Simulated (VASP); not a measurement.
Runs of VASP 6.6.1 on Ge. The structure is that of space group Fd-3m (No. 227), or close to it. The cells are those of the table. 

```tsv
task	cell	cutoff (eV)	gap on the mesh (eV)	pressure (GPa)
electric field gradients	a = 4.041, b = 4.041, c = 4.080 Å, angles 59.7, 59.7, 60.7°, 2 atoms	410	0.07	-2.3
single point	a = 3.961, b = 3.961, c = 4.000 Å, angles 59.7, 59.7, 60.7°, 2 atoms	520	0.07	2.0
single point	a = 3.981, b = 3.981, c = 3.960 Å, angles 60.2, 60.2, 59.7°, 2 atoms	520	(b)	2.0
single point	a = 3.961, b = 3.961, c = 3.920 Å, angles 60.3, 60.3, 59.3°, 2 atoms	520	0.20	(a)
single point	a = 4.041, b = 4.041, c = 4.000 Å, angles 60.3, 60.3, 59.3°, 2 atoms	520	none	-0.8
```

Alike in all rows: level PBEsol; potentials or basis VASP PAW PBE potentials, release 64 (Ge_d); no spin polarisation; k mesh 11 × 11 × 11; smearing fermi-dirac 0.05 eV.

**Question.** Fill in the values left out.

**Answer.** (a) 3.7; (b) 0.15.

Caveats: the PAW data sets were made with another functional, which shifts forces and pressure a little; the cell stands under pressure (at least some runs); semilocal functionals underestimate gaps, and a narrow one can read as zero (at least some runs).

A k mesh can miss the band edges, and the runs leave out spin-orbit coupling on Ge.

A gap of «none» marks levels without a gap at the run's occupations.

Cost: 5 timed runs behind this (inputs of 2 atoms) took 63 s to 1.8 min of wall time each (median 70 s), on one MPI rank of Intel Xeon 8481C or Intel Xeon Platinum 8488C (Sapphire Rapids). Launch command: `mpirun -np 1 vasp_std > vasp.out`. The hosts were shared with other jobs, which can slow a run.
